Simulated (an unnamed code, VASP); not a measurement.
**One calculation of AlN, two programs**

```
Al N
1.0
    -3.08862    0.00000    0.00000
    -1.54431   -2.67482    0.00000
    -0.64346   -1.11451    9.58717
Al N
4 4
Direct
  0.33333 0.94466 0.93281
  0.33333 0.15951 0.41717
  0.66667 0.60027 0.15935
  0.66667 0.38542 0.67499
  0.33333 0.29230 0.09848
  0.33333 0.07745 0.61412
  0.66667 0.51821 0.35630
  0.66667 0.30336 0.87195
```

Alike in both runs: task single point; functional LDA; k mesh 8 × 8 × 3; occupations gaussian, width 0.05 eV; no spin polarisation.

|  | VASP | unnamed code |
| --- | --- | --- |
| version | VASP 6.6.1 | unnamed code |
| potentials or method | VASP PAW LDA potentials, release 64 (Al, N) | scalar-relativistic, plane waves, PAW |
| plane-wave cutoff (eV) | 520 | 520 |
| valence electrons in the cell | 32 | 32 |

VASP gave:

| Property | Result |
| --- | --- |
| gap on the k mesh at the Fermi level (eV) | 2.12 |
| least direct gap on the mesh (eV) | 2.75 |
| pressure (GPa) | 4.9 |
| traceless stress, the component that is largest in VASP (GPa) | 16.75 |
| rms of the force components (eV/Å) | 1.143 |

Question: What did the unnamed code give for the same quantities?

Answer: gap on the k mesh at the Fermi level (eV): 2.14; least direct gap on the mesh (eV): 2.75; pressure (GPa): 4.2; traceless stress, the component that is largest in VASP (GPa): 16.80; rms of the force components (eV/Å): 1.146.

The unnamed code warns that its potentials were made for another functional, while VASP's fit it. LDA's correlation is that of Perdew and Zunger in VASP and of Perdew and Wang (1992) in the unnamed code. Atom by atom the forces differ by 0.006 eV/Å (rms over components).

Cost of the runs:

- unnamed code: 20 s of wall time on 2 threads of an Arm Neoverse N1, started by `dft run input.yaml --threads 2 --pin off --max-ram 4096MiB --backend cpu --events-out ev --progress --plain --runs-dir out`.

Each time is that of a single run on a host shared with other jobs, which can slow it. A time includes anything else that the run computed. The unnamed code was a development build.
